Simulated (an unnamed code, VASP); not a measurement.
**One calculation of Ag, two programs**

INCAR

```
PREC = Accurate
ENCUT = 520
EDIFF = 1E-6
ISMEAR = 0
SIGMA = 0.15
LREAL = F
LASPH = T
NELM = 60
ALGO = Normal
ISIF = 2
LWAVE = F
LCHARG = F
GGA = PE
NBANDS = 12
```

Contents of KPOINTS:

```
regular mesh
0
Gamma
  20 20 20
```

Contents of POSCAR:

```
Ag
1.0
    0.0000000000      2.0124535000      2.0431000000
    2.0124535000      0.0000000000      2.0431000000
    2.0124535000      2.0124535000      0.0000000000
Ag
1
Direct
    0.0000000000      0.0000000000      0.0000000000
```

Input for the unnamed code:

```yaml
crystal:
  lattice:
    - [0.0, 2.0124535, 2.0431]
    - [2.0124535, 0.0, 2.0431]
    - [2.0124535, 2.0124535, 0.0]
  atoms:
    - { symbol: Ag, position: [0.0, 0.0, 0.0] }
basis:
  ecutwfc: 420
kpoints:
  mp_grid: { grid: [20, 20, 20] }
hamiltonian:
  xc: pbe
scf:
  occupations: { method: gaussian, width: 0.15 }
output:
  forces: true
  stress: true
  eigenvalues: true
```

Change from the starting cell: strain -0.015 along x and y, +0.000 along z, atoms carried along.

Alike in both runs: task single point; functional PBE; k mesh 20 × 20 × 20; occupations gaussian, width 0.15 eV; no spin polarisation.

|  | VASP | unnamed code |
| --- | --- | --- |
| version | VASP 6.6.1 | unnamed code |
| potentials or method | VASP PAW PBE potentials, release 64 (Ag) | scalar-relativistic, plane waves, PAW |
| plane-wave cutoff (eV) | 520 | 420 |
| valence electrons in the cell | 11 | 19 |

```tsv
	VASP	unnamed code	unnamed code less VASP
gap on the k mesh at the Fermi level (eV)	none	none	-
pressure (GPa)	8.3	8.6	+0.22
traceless stress, the component that is largest in VASP (GPa)	-0.48	-0.49	-0.005
```

A gap of «none» marks a metal or a gap that the smearing closes. VASP's potentials hold 11 valence electrons a cell and the unnamed code's 19, so a difference there can come from the potentials and not from the codes.

Run times:

|  | unnamed code | VASP |
| --- | --- | --- |
| wall time | 6.9 s | not given |
| run on | 1 thread | 1 core |
| processor | Intel Xeon Platinum 8259CL (Skylake/Cascade Lake) | Intel Xeon Platinum 8488C (Sapphire Rapids) |
| launch command | `dft run input.yaml --threads 1 --pin off --max-ram 2560MiB --backend cpu --events-out ev --progress --plain --runs-dir out` | `mpirun -np 1 vasp_std > vasp.out` |

Each time is that of a single run on a shared host, so it is rough. A run may also have computed things that aren't shown. The unnamed code was a development build. These times show the scale of the cost.
